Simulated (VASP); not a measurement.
# W2Se3S (P1) in VASP: further runs

The runs below take W2Se3S through single point, with PBE.

Everything below comes from runs of VASP 6.6.1. Logs are shortened: lines on timing, memory, paths and dates and some standing lists are left out, and cuts for length are marked.

## 1. The cell of the first run

The typed cell holds 6 atoms: a = 3.274 Å, b = 3.313 Å, c = 12.437 Å, α = 92.71°, β = 92.79°, γ = 121.85°.

## 2. Single point, PBE

INCAR

```
  ALGO = Normal
  EDIFF = 1E-6
  ENCUT = 400
  GGA = PE
  GGA_COMPAT = F
  ISIF = 2
  ISMEAR = 0
  LASPH = T
  LCHARG = F
  LREAL = F
  LWAVE = F
  NBANDS = 35
  NELM = 120
  PREC = Accurate
  SIGMA = 0.1
```

KPOINTS

```
k-points
0
Gamma
  5 5 2
```

POSCAR

```
W2Se3S
1.0
    3.2728380000     -0.0660800000     -0.0794680000
   -1.6936460000      2.8460490000     -0.0772040000
   -0.3138040000     -0.5332020000     12.4213330000
W Se S
2 3 1
Direct
    0.3582909825      0.6582707390      0.2490367823
    0.6587926387      0.3333127950      0.7547599774
    0.3446833490      0.6671886318      0.6164115339
    0.6458336356      0.3142735293      0.1182482010
    0.6995808841      0.3330977787      0.3769364991
    0.3650712653      0.6630053905      0.8785505671
```

Potentials or basis: VASP PAW PBE potentials, release 64 (W_sv, Se, S).

Command:

```console
$ cat potpaw_PBE.64/W_sv/POTCAR potpaw_PBE.64/Se/POTCAR potpaw_PBE.64/S/POTCAR > POTCAR
$ mpirun -np 1 vasp_std > vasp.out
```

OUTCAR:

```text
EDIFF = 1E-6
   ENCUT = 400
   GGA = PE
   ISIF = 2
   ISMEAR = 0
   LASPH = T
   LREAL = F
   NELM = 120
   PREC = Accurate

 ion  position               nearest neighbor table
   1  0.358  0.658  0.249-   5 2.37   4 2.44   4 2.46   5 2.49   5 2.53   4 2.56
   2  0.659  0.333  0.755-   6 2.36   6 2.40   3 2.44   6 2.54   3 2.54   3 2.68
   3  0.345  0.667  0.616-   2 2.44   2 2.54   2 2.68
   4  0.646  0.314  0.118-   1 2.44   1 2.46   1 2.56
   5  0.700  0.333  0.377-   1 2.37   1 2.49   1 2.53
   6  0.365  0.663  0.879-   2 2.36   2 2.40   2 2.54

  LATTYP: Found a triclinic cell.
 ALAT       =     3.2744694690
 B/A-ratio  =     0.9775734404
 C/A-ratio  =     3.8802537452
 COS(alpha) =     0.0263887426
 COS(beta)  =     0.2101508661
 COS(gamma) =     0.4767542210

  Lattice vectors:

 A1 = (   3.2728380000,  -0.0660800000,  -0.0794680000)
 A2 = (   1.5791920000,   2.7799690000,  -0.1566720000)
 A3 = (   2.9590340000,  -0.5992820000,  12.3418650000)

Analysis of symmetry for initial positions (statically):
=====================================================================
 Subroutine PRICEL returns:
 Original cell was already a primitive cell.

 Routine SETGRP: Setting up the symmetry group for a
 triclinic supercell.

 Subroutine GETGRP returns: Found  1 space group operations
 (whereof  1 operations were pure point group operations)
 out of a pool of  2 trial point group operations.

The static configuration has the point symmetry C_1 .

Analysis of symmetry for dynamics (positions and initial velocities):
=====================================================================
 Subroutine PRICEL returns:
 Original cell was already a primitive cell.

 Routine SETGRP: Setting up the symmetry group for a
 triclinic supercell.

 Subroutine GETGRP returns: Found  1 space group operations
 (whereof  1 operations were pure point group operations)
 out of a pool of  2 trial point group operations.

The dynamic configuration has the point symmetry C_1 .

 Subroutine INISYM returns: Found  1 space group operations
 (whereof  1 operations are pure point group operations),
 and found     1 'primitive' translations

----------------------------------------------------------------------------------------

                                     Primitive cell
[... 99 lines left out ...]
   EDIFF  = 0.1E-05   stopping-criterion for ELM
   LREAL  =      F    real-space projection
   EDIFFG = 0.1E-04   stopping-criterion for IOM
   NSW    =      0    number of steps for IOM
   IBRION =     -1    ionic relax: 0-MD 1-quasi-New 2-CG
   NFREE  =      0    steps in history (QN), initial steepest desc. (CG)
   ISIF   =      2    stress and relaxation
   ISYM   =      2    0-nonsym 1-usesym 2-fastsym
   POTIM  = 0.5000    time-step for ionic-motion
   TEBEG  =    0.0;   TEEND  =   0.0 temperature during run
   PSTRESS=    0.0 pullay stress
   NELECT =      52.0000    total number of electrons
   NUPDOWN=      -1.0000    fix difference up-down
   EMIN   =  10.00;   EMAX   =-10.00  energy-range for DOS
   EFERMI =   0.00;   METHOD = LEGACY
   ISMEAR =     0;   SIGMA  =   0.10  broadening in eV -4-tet -1-fermi 0-gaus
   EFERMI_NEDOS =   21; number of points for ismear=-14 and -15
   IALGO  =     38    algorithm
   IMIX   =      4    mixing-type and parameters
     AMIX     =   0.40;   BMIX     =  1.00
     AMIX_MAG =   1.60;   BMIX_MAG =  1.00
  volume/ion in A,a.u.               =      19.01       128.25
  Fermi-wavevector in a.u.,A,eV,Ry     =   1.260089  2.381223 21.603671  1.587825
  Thomas-Fermi vector in A             =   2.393616
   LORBIT       =      0    0 simple, 1 ext, 2 COOP (PROOUT), +10 PAW based schemes
   GGA     = PE    functional components
   LHFCALC =     F    Hartree Fock is set to
   AEXX    =    0.0000 exact exchange contribution
   IVDW    =     0    specifies the selected vdW correction
   LEPSILON=     F    determine dielectric tensor
   LRPA    =     F    only Hartree local field effects (RPA)
 non-spin polarized calculation
 Gauss-broadening in eV      SIGMA  =   0.10
  energy-cutoff  :      400.00
  volume of cell :      114.03
 maximum number of plane-waves:      2091
 NGX is ok and might be reduce to    24
   NGX = 11   NGY = 11   NGZ = 41

 number of electron      52.0000003 magnetization

 Free energy of the ion-electron system (eV)
  ---------------------------------------------------
  ext. energy  EPLUGINS =         0.00000000
  ---------------------------------------------------
  free energy    TOTEN  =       -43.35468658 eV

  energy without entropy =      -43.35468658  energy(sigma->0) =      -43.35468658

 E-fermi :   7.5358     XC(G=0): -10.9820

 val. band max:        7.1818674853   @ k =   0.0000   0.0000   0.0000
 cond. band min:       7.8989295473   @ k =   0.2000   0.2000   0.0000
 fundamental gap:      0.7170620620
 Fermi energy:         7.5357803691

 k-point     1 :       0.0000    0.0000    0.0000
  band No.  band energies     occupation
      1     -67.5992      2.00000
      2     -67.2729      2.00000
      3     -31.8286      2.00000
      4     -31.7501      2.00000
      5     -31.6716      2.00000
      6     -31.5820      2.00000
[... 901 lines left out ...]
     34      11.6367      0.00000
     35      12.3221      0.00000

 [... further k-points ...]

------------------------ aborting loop because EDIFF is reached ----------------------------------------

  FORCE on cell =-STRESS in cart. coord.  units (eV):
  Direction    XX          YY          ZZ          XY          YZ          ZX
  --------------------------------------------------------------------------------------
  -------------------------------------------------------------------------------------
  Total        4.3170490      6.2992513      9.4427581      1.4623474      8.4594995      1.3475864
  in kB       60.6559887     88.5065966    132.6739231     20.5464719    118.8588094     18.9340417
  external PRESSURE =      93.9455028 kB  Pullay stress =       0.0000000 kB

 VOLUME and BASIS-vectors are now :
 -----------------------------------------------------------------------------
  energy-cutoff  :      400.00
  volume of cell :      114.03
      direct lattice vectors                 reciprocal lattice vectors
     3.272838000 -0.066080000 -0.079468000     0.309656851  0.184699969  0.015751446
    -1.693646000  2.846049000 -0.077204000     0.007569629  0.356288949  0.015485404
    -0.313804000 -0.533202000 12.421333000     0.002028141  0.003396147  0.080703679

 POSITION                                       TOTAL-FORCE (eV/Angst)
 -----------------------------------------------------------------------------------
     -0.02040      1.71701      3.01408        -0.876390     -0.462183     -0.648779
      1.35476      0.50265      9.29704         1.441666      0.189102      0.139538
     -0.19532      1.54740      7.57775        -0.813930     -1.242418     -0.010577
      1.54433      0.78871      1.39321         0.358589     -1.009804     -1.573178
      1.60718      0.70080      4.60074         0.407614      1.468369      2.131421
     -0.20377      1.39438     10.83257        -0.517549      1.056934     -0.038425
 -----------------------------------------------------------------------------------
    total drift:                               -0.000179      0.000180     -0.000486

  FREE ENERGIE OF THE ION-ELECTRON SYSTEM (eV)
  ---------------------------------------------------
  free  energy   TOTEN  =       -43.3546865843 eV

  energy  without entropy=      -43.3546865760  energy(sigma->0) =      -43.35468658
```

OSZICAR:

```text
N       E                     dE             d eps       ncg     rms          rms(c)
DAV:   1     0.447485217955E+03    0.44749E+03   -0.24753E+04  2028   0.121E+03
DAV:   2    -0.182602887692E+02   -0.46575E+03   -0.45033E+03  2091   0.359E+02
DAV:   3    -0.448305903731E+02   -0.26570E+02   -0.26122E+02  2221   0.838E+01
DAV:   4    -0.453950636901E+02   -0.56447E+00   -0.56186E+00  2199   0.125E+01
DAV:   5    -0.454032610966E+02   -0.81974E-02   -0.81919E-02  2182   0.164E+00    0.334E+01
DAV:   6    -0.437044498499E+02    0.16988E+01   -0.62398E+00  2044   0.166E+01    0.130E+01
DAV:   7    -0.435141425391E+02    0.19031E+00   -0.25903E+00  1918   0.801E+00    0.612E+00
DAV:   8    -0.433544999216E+02    0.15964E+00   -0.38799E-01  1984   0.426E+00    0.181E+00
DAV:   9    -0.433563326410E+02   -0.18327E-02   -0.52841E-02  2161   0.113E+00    0.894E-01
DAV:  10    -0.433549851807E+02    0.13475E-02   -0.17223E-02  2028   0.855E-01    0.376E-01
DAV:  11    -0.433546811170E+02    0.30406E-03   -0.18356E-03  1992   0.271E-01    0.764E-02
DAV:  12    -0.433546582112E+02    0.22906E-04   -0.25295E-04  2122   0.770E-02    0.435E-02
DAV:  13    -0.433546822613E+02   -0.24050E-04   -0.35987E-05  2065   0.360E-02    0.166E-02
DAV:  14    -0.433546861498E+02   -0.38884E-05   -0.13429E-05  2086   0.223E-02    0.711E-03
DAV:  15    -0.433546865843E+02   -0.43454E-06   -0.12164E-06  1249   0.613E-03
   1 F= -.43354687E+02 E0= -.43354687E+02  d E =-.833006E-08
```

It took 91 s on 1 thread of Intel Xeon (Emerald Rapids), shared host; peak memory 0.24 GiB.

What came out:

```yaml
Free_energy: -43.3547 eV
Pressure: 9.4 GPa
Largest_force: 2.620 eV/Å
Band_gap_on_the_k_mesh: 0.72 eV
```

Forces on the atoms (eV/Å):
```
W   -0.876 -0.462 -0.649
W    1.442  0.189  0.140
Se  -0.814 -1.242 -0.011
Se   0.359 -1.010 -1.573
Se   0.408  1.468  2.131
S   -0.518  1.057 -0.038
```

Caveat: the k points lie up to 0.45 Å⁻¹ apart; spin-orbit coupling is left out, which moves the levels of the heavy elements; forces of over 1 eV/Å act on the atoms, so gaps and moduli don't describe the material at rest.

## 3. Single point, PBE

This run uses another cell than the first one, of 20.84 Å³/atom.

INCAR

```
SYSTEM = W2Se3S
PREC     = Accurate       ! precision mode
ENCUT    = 400            ! plane-wave cutoff, eV
EDIFF    = 1E-6           ! SCF threshold, eV
ISMEAR   = 0              ! smearing method
SIGMA    = 0.1            ! smearing width, eV
LREAL    = .False.        ! projectors in reciprocal space
LASPH    = .True.         ! aspherical terms in the spheres
NELM     = 120            ! most SCF steps
ALGO     = Normal         ! electronic algorithm
ISIF     = 2              ! what is computed and relaxed
LWAVE    = .False.        ! write WAVECAR
LCHARG   = .False.        ! write CHGCAR
GGA      = PE             ! functional
NBANDS   = 35             ! bands
GGA_COMPAT= .False.
```

KPOINTS

```
Automatic mesh
0
Gamma
  5 5 2
  0 0 0
```

POSCAR

```
W2Se3S
1.0
    3.3749020000     -0.0681410000     -0.0819470000
   -1.7464630000      2.9348040000     -0.0796120000
   -0.3235900000     -0.5498300000     12.8086960000
W Se S
2 3 1
Direct
    0.3642545683      0.6662012286      0.2497687650
    0.6609435744      0.3356940883      0.7557881474
    0.3258716584      0.6501266956      0.6134481677
    0.6252843883      0.2837818344      0.1118701403
    0.7111318925      0.3509480968      0.3807552154
    0.3868172790      0.6866505981      0.8777327640
```

Potentials or basis: VASP PAW PBE potentials, release 64 (W_sv, Se, S).

Command:

```console
$ cat potpaw_PBE.64/W_sv/POTCAR potpaw_PBE.64/Se/POTCAR potpaw_PBE.64/S/POTCAR > POTCAR
$ mpirun -np 1 vasp_std > vasp.out
```

It took 79 s on 1 thread of Intel Xeon (Emerald Rapids), shared host; peak memory 0.24 GiB.

Results (log left out):

| Quantity | Value |
| --- | --- |
| Free energy | -43.5219 eV |
| Pressure | -7.1 GPa |
| Largest force | 2.120 eV/Å |
| Band gap on the k mesh | 0.78 eV |

Forces on the atoms (eV/Å):
```
W   -0.910 -0.801 -1.063
W    1.289  0.026 -0.753
Se  -0.470 -0.467  2.013
Se   0.466  0.080  1.434
Se   0.329  0.729 -0.451
S   -0.704  0.433 -1.180
```

Stress tensor (GPa, compression positive):
```
-8.23  2.09  0.45
 2.09 -6.06  4.86
 0.45  4.86 -7.08
```

Levels at points of the mesh, in eV from the valence-band top:
```tsv
k point	band 23	band 24	band 25	band 26	band 27	band 28	band 29	band 30
(0.00, 0.00, 0.00)	-1.13	-1.06	-0.63	0.00	1.50	1.84	2.11	2.19
(0.00, 0.00, 0.50)	-1.21	-1.06	-0.21	-0.10	1.52	1.84	2.06	2.21
```

Caveat: the k points lie up to 0.43 Å⁻¹ apart; spin-orbit coupling is left out, which moves the levels of the heavy elements; forces of over 1 eV/Å act on the atoms, so gaps and moduli don't describe the material at rest. A k mesh can miss the band edges.

## 4. Single point, PBE

This run uses another cell than the first one, of 21.91 Å³/atom.

INCAR

```
ALGO = Normal
EDIFF = 1E-6
ENCUT = 400
GGA = PE
GGA_COMPAT = False
ISIF = 2
ISMEAR = 0
LASPH = True
LCHARG = False
LREAL = False
LWAVE = False
NBANDS = 35
NELM = 120
PREC = Accurate
SIGMA = 0.1
```

KPOINTS

```
k-points
0
Gamma
  5 5 2
```

POSCAR

```
W2Se3S
1.0
    3.4316240000     -0.0692860000     -0.0833240000
   -1.7758160000      2.9841290000     -0.0809500000
   -0.3290280000     -0.5590710000     13.0239720000
W Se S
2 3 1
Direct
    0.3669942021      0.6723177396      0.2500653830
    0.6637581351      0.3378157117      0.7568529144
    0.3097597993      0.6317606754      0.6139673405
    0.6101286431      0.2599485128      0.1066546512
    0.7215250297      0.3690130206      0.3838651492
    0.4010605761      0.7184421023      0.8722756667
```

Command:

```console
$ cat potpaw_PBE.64/W_sv/POTCAR potpaw_PBE.64/Se/POTCAR potpaw_PBE.64/S/POTCAR > POTCAR
$ mpirun -np 1 vasp_std > vasp.out
```

Wall time 88 s (1 thread of Intel Xeon (Emerald Rapids), shared host); peak memory 0.25 GiB.

Results (log left out):

| Quantity | Value |
| --- | --- |
| Free energy | -43.0633 eV |
| Pressure | -12.2 GPa |
| Largest force | 2.728 eV/Å |
| Band gap on the k mesh | 0.71 eV |

Forces on the atoms (eV/Å):
```
W   -0.809 -0.805 -1.036
W    1.019  0.248 -1.679
Se  -0.327 -0.072  2.509
Se   0.434  0.522  2.642
Se   0.259  0.299 -1.683
S   -0.576 -0.192 -0.753
```

Stress tensor (GPa, compression positive):
```
-12.54   1.94   0.34
  1.94 -11.10   0.89
  0.34   0.89 -12.93
```

Levels at points of the mesh, in eV from the valence-band top:
| k point | band 23 | band 24 | band 25 | band 26 | band 27 | band 28 | band 29 | band 30 |
| --- | --- | --- | --- | --- | --- | --- | --- | --- |
| (0.00, 0.00, 0.00) | -1.30 | -0.80 | -0.57 | 0.00 | 1.47 | 1.63 | 1.87 | 1.97 |
| (0.00, 0.00, 0.50) | -1.32 | -0.80 | -0.32 | -0.02 | 1.48 | 1.62 | 1.87 | 1.98 |

Caveat: the k points lie up to 0.43 Å⁻¹ apart; spin-orbit coupling is left out, which moves the levels of the heavy elements; forces of over 1 eV/Å act on the atoms, so gaps and moduli don't describe the material at rest.

## 5. Overview

```csv
cell,gap on the mesh (eV),pressure (GPa),largest force (eV/Å)
"a = 3.274, b = 3.313, c = 12.437 Å, angles 92.7, 92.8, 121.9°, 6 atoms, atomic positions A",0.72,9.4,2.62
"a = 3.377, b = 3.416, c = 12.825 Å, angles 92.7, 92.8, 121.9°, 6 atoms, atomic positions B",0.78,-7.1,2.12
"a = 3.433, b = 3.473, c = 13.040 Å, angles 92.7, 92.8, 121.9°, 6 atoms, atomic positions C",0.71,-12.2,2.73
```

Alike in all rows: task single point; level PBE; potentials or basis VASP PAW PBE potentials, release 64 (W_sv, Se, S); no spin polarisation; k mesh 5 × 5 × 2; cutoff (eV) 400; smearing gaussian 0.1 eV.

Caveats: all runs use coarse meshes; spin-orbit coupling is left out, which moves the levels of the heavy elements; forces of over 1 eV/Å act on the atoms, so gaps and moduli don't describe the material at rest.

Absolute energies hang on the potentials; compare differences alone.
